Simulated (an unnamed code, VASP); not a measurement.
# One calculation of Bi2Se3, two programs

File INCAR:

```
PREC = Accurate
ENCUT = 520
EDIFF = 1E-8
ISMEAR = -1
SIGMA = 0.03
LREAL = F
LASPH = T
NELM = 60
ALGO = Normal
ISIF = 2
LWAVE = F
LCHARG = F
GGA = PS
LEFG = T
NBANDS = 32
```

The input KPOINTS:

```
Automatic mesh
0
Gamma
  6 6 6
```

Contents of POSCAR:

```
Bi2Se3
1.0
    2.1789124036      1.3121489696      9.5780047997
   -1.9640861900      1.2707189836      9.5365748138
    0.0715336865     -2.2965080533      9.5214103865
Bi Se
2 3
Direct
    0.4008000000      0.4008000000      0.4008000000
    0.5992000000      0.5992000000      0.5992000000
    0.0000000000      0.0000000000      0.0000000000
    0.2117000000      0.2117000000      0.2117000000
    0.7883000000      0.7883000000      0.7883000000
```

Input for the unnamed code:

```yaml
crystal:
  lattice:
    - [2.1789124036, 1.3121489696, 9.5780047997]
    - [-1.96408619, 1.2707189836, 9.5365748138]
    - [0.0715336865, -2.2965080533, 9.5214103865]
  atoms:
    - { symbol: Bi, position: [0.4008, 0.4008, 0.4008] }
    - { symbol: Bi, position: [0.5992, 0.5992, 0.5992] }
    - { symbol: Se, position: [0.0, 0.0, 0.0] }
    - { symbol: Se, position: [0.2117, 0.2117, 0.2117] }
    - { symbol: Se, position: [0.7883, 0.7883, 0.7883] }
kpoints:
  mp_grid: { grid: [6, 6, 6] }
scf:
  occupations: { method: fermi_dirac, width: 0.03 }
hamiltonian:
  xc: pbesol
  pseudopotentials: { kind: all_electron, datasets: crystal }
output:
  forces: true
  stress: true
  eigenvalues: true
  efg: { contact_densities: true }
```

Change from the starting cell: equal xy, yz and zx shear strains of +2 %, crystal datasets.

Alike in both runs: task electric field gradients; functional PBEsol; k mesh 6 × 6 × 6; occupations fermi-dirac, width 0.03 eV; no spin polarisation.

|  | VASP | unnamed code |
| --- | --- | --- |
| version | VASP 6.6.1 | unnamed code |
| potentials or method | VASP PAW PBE potentials, release 64 (Bi_d, Se), cutoff 520 eV | all-electron PAW with datasets made for the crystal, scalar-relativistic |

|  | VASP | unnamed code | unnamed code less VASP |
| --- | --- | --- | --- |
| pressure (GPa) | -0.3 | -0.3 | -0.04 |
| traceless stress, the component that is largest in VASP (GPa) | -1.14 | -1.14 | +0.004 |
| rms of the force components (eV/Å) | 0.106 | 0.101 | -0.0051 |
| size of Vzz on the site where it differs most (V/Å²) | 73.4 | 77.0 | +3.50 |

VASP's potentials were made for PBE, not for PBEsol. Atom by atom the forces differ by 0.007 eV/Å (rms over components). The unnamed code ran all-electron here, and VASP with PAW potentials.

Spin-orbit coupling is off throughout.

How long it took:

|  | unnamed code | VASP |
| --- | --- | --- |
| wall time | 22 s | not given |
| run on | 2 threads | 1 core |
| processor | Intel Xeon 6975P-C (Granite Rapids) | Intel Xeon 8259CL |
| launch command | `dft run input.yaml --threads 2 --pin off --max-ram 8192MiB --backend cpu --events-out ev --progress --plain --runs-dir out` | `mpirun -np 1 vasp_std > vasp.out` |

Each run was timed once on a host shared with other jobs, which can slow it. A run may also have computed things that aren't shown. The unnamed code was a development build. These times show the scale of the cost.
